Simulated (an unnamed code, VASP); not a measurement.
## One calculation of WSe2, two programs

```
W Se
1.0
     3.28569    0.00000    0.00000
    -1.64284    2.84549    0.00000
     0.00000    0.00000   32.00000
W Se
1 2
Direct
  0.00000 0.00000 0.50000
  0.33333 0.66667 0.55264
  0.33333 0.66667 0.44736
```

Alike in both runs: functional PBE; dispersion D3(BJ); k mesh 12 × 12 × 1; occupations gaussian, width 0.02 eV; no spin polarisation.

The unnamed code relaxed the structure, and its values are those at the end. VASP's run is a single point on that final structure, the one shown.

```csv
,VASP,unnamed code
version,VASP 6.6.1,unnamed code
potentials or method,"VASP PAW PBE potentials, release 64 (W_sv, Se), cutoff 400 eV","scalar-relativistic, plane waves, PAW"
valence electrons in the cell,26,46
```

VASP gave:

| Quantity | Value |
| --- | --- |
| gap on the k mesh at the Fermi level (eV) | 1.65 |
| least direct gap on the mesh (eV) | 1.67 |
| rms of the force components (eV/Å) | 0.024 |

Question: What did the unnamed code give for the same quantities?

Answer: gap on the k mesh at the Fermi level (eV): 1.65; least direct gap on the mesh (eV): 1.67; rms of the force components (eV/Å): 0.001.

VASP's potentials hold 26 valence electrons a cell and the unnamed code's 46, so a difference there can come from the potentials and not from the codes.

Neither program's run includes spin-orbit coupling.

Run times:

- unnamed code: 25 s of wall time on 2 threads of an Intel Xeon Platinum 8259CL (Skylake/Cascade Lake), started by `dft run input.yaml --threads 2 --pin off --max-ram 5120MiB --backend cpu --events-out ev --progress --plain --runs-dir out`.

Each run was timed once on a shared host, so it is rough. The unnamed code's time covers its whole relaxation, of 2 steps. The unnamed code was a development build.
